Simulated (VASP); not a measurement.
Ca:

```
CELL_PARAMETERS angstrom
3.63000 0.00000 0.00000
0.00000 3.63000 0.00000
0.00000 0.00000 3.63000
ATOMIC_POSITIONS crystal
Ca 0.00000 0.00000 0.00000
```

This isn't the form of Ca at room conditions, which is fcc.

- Program: VASP 6.6.1
- Task: relaxation of cell and atoms
- Functional: LDA
- Potentials or basis: VASP PAW LDA potentials, release 64 (Ca_sv)
- Cutoff: 500 eV
- k mesh: 13 × 13 × 13
- Occupations: gaussian, width 0.1 eV
- Spin: no spin polarisation

At the start: pressure -2.0 GPa; volume 47.83 Å³/atom.

**Question.** How do energy, volume and symmetry change on relaxing?

**Answer.** Over 4 steps the energy falls by 72.1 meV/atom and the volume is 38.03 Å³/atom (-20.5 %); space group Pm-3m (No. 221, to 0.1 Å) before and after.

Step by step:
| step | energy change (eV) | largest force (eV/Å) | pressure (GPa) | volume (Å³) |
| --- | --- | --- | --- | --- |
| 1 | 0.0000 | 0.0000 | -2.04 | 47.83 |
| 2 | -0.0449 | 0.0000 | -1.42 | 43.74 |
| 3 | -0.0704 | 0.0000 | -0.41 | 39.47 |
| 4 | -0.0721 | 0.0000 | 0.05 | 38.03 |

Final structure:
```
Ca
1.0
     3.36278    0.00000    0.00000
     0.00000    3.36278    0.00000
     0.00000    0.00000    3.36278
Ca
1
Cartesian
  0.0000 0.0000 0.0000
```

Caveat: the volume moved by over 15 % at a fixed basis, so the end points are rough.

Timing: the LDA cell relaxation behind this took 84 s of wall time on one MPI rank of Intel Xeon 8481C. Command: `mpirun -np 1 vasp_std > vasp.out`. The host was shared with other jobs.
